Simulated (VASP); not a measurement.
TiC (zincblende type), 2 atoms in the cell. It takes space group I-4m2 (No. 119, tetragonal). The conventional cell has a = 3.395 Å, b = 3.395 Å, c = 4.586 Å, α = 90.00°, β = 90.00°, γ = 90.00°. Ti (site symmetry -4m2) has 4 C at 2.05 Å within 2.7 Å. C (site symmetry -4m2) has 4 Ti at 2.05 Å within 2.7 Å.  This cell differs from its parent crystal: z stretched by -3 % at fixed volume.

```yaml
Program: VASP 6.6.1
Task: electric field gradients
Functional: PBE
Potentials_or_basis: VASP PAW PBE potentials, release 64 (Ti_sv, C)
Cutoff: 520 eV
k_mesh: 15 × 15 × 15
Occupations: fermi-dirac, width 0.05 eV
Spin: no spin polarisation
Dipole_correction: no
Further_INCAR_settings: ALGO = Normal; EDIFF = 1e-08; NBANDS = 15
```

Potentials or basis: VASP PAW PBE potentials, release 64 (Ti_sv, C).

Command:

```sh
$ cat potpaw_PBE.64/Ti_sv/POTCAR potpaw_PBE.64/C/POTCAR > POTCAR
$ mpirun -np 1 vasp_std > vasp.out
```

Hardware: 1 thread of Intel(R) Xeon(R) Platinum 8259CL CPU @ 2.50GHz (Skylake/Cascade Lake), on a shared host.

**Question.** How long does it take, and how much memory?

**Answer.** It took 3.4 min on 1 thread of Intel(R) Xeon(R) Platinum 8259CL CPU @ 2.50GHz (Skylake/Cascade Lake) (shared host), peak memory 0.24 GiB. Counts: scf iterations 17, k points 288.
